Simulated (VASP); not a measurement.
Set up this calculation in VASP 6.6.1, as the native input.

- Task: single point
- Functional: LDA
- Potentials or basis: VASP PAW LDA potentials, release 64 (Sn_d)
- Cutoff: 500 eV
- k mesh: 22 × 22 × 22
- Occupations: methfessel-paxton, width 0.15 eV
- Spin: no spin polarisation
- Dipole correction: no
- Further INCAR settings: ALGO = Normal; EDIFF = 1e-06; NBANDS = 13

The structure of Sn lies in POSCAR:

```
Sn
1.0
   -1.6247354043      1.6708536980      2.6405568838
    1.6247354043     -1.6708536980      2.6405568838
    1.6247354043      1.6708536980     -2.6405568838
Sn
1
Direct
    0.0000000000      0.0000000000      0.0000000000
```

These files were run (other wordings do the same):

INCAR

```
ALGO = Normal
EDIFF = 1E-6
ENCUT = 500
GGA_COMPAT = F
ISIF = 2
ISMEAR = 1
LASPH = T
LCHARG = F
LREAL = F
LWAVE = F
NBANDS = 13
NELM = 120
PREC = Accurate
SIGMA = 0.15
```

KPOINTS

```
k-points
0
Gamma
  22 22 22
```

Potentials or basis: VASP PAW LDA potentials, release 64 (Sn_d).

Command:

```bash
$ cat potpaw_LDA.64/Sn_d/POTCAR > POTCAR
$ mpirun -np 1 vasp_std > vasp.out
```

Results of the run:

| Item | Value |
| --- | --- |
| Pressure | -4.8 GPa |
| Band gap on the k mesh | zero (bands 7 and 8 overlap by 9.13 eV) |

Caveat: the cell stands under tension; spin-orbit coupling is left out, which moves the levels of the heavy elements.

Run time: 9.2 min on 1 thread of Oxide Virtual Turin-like Processor, with other jobs on the host, peak memory 0.53 GiB.
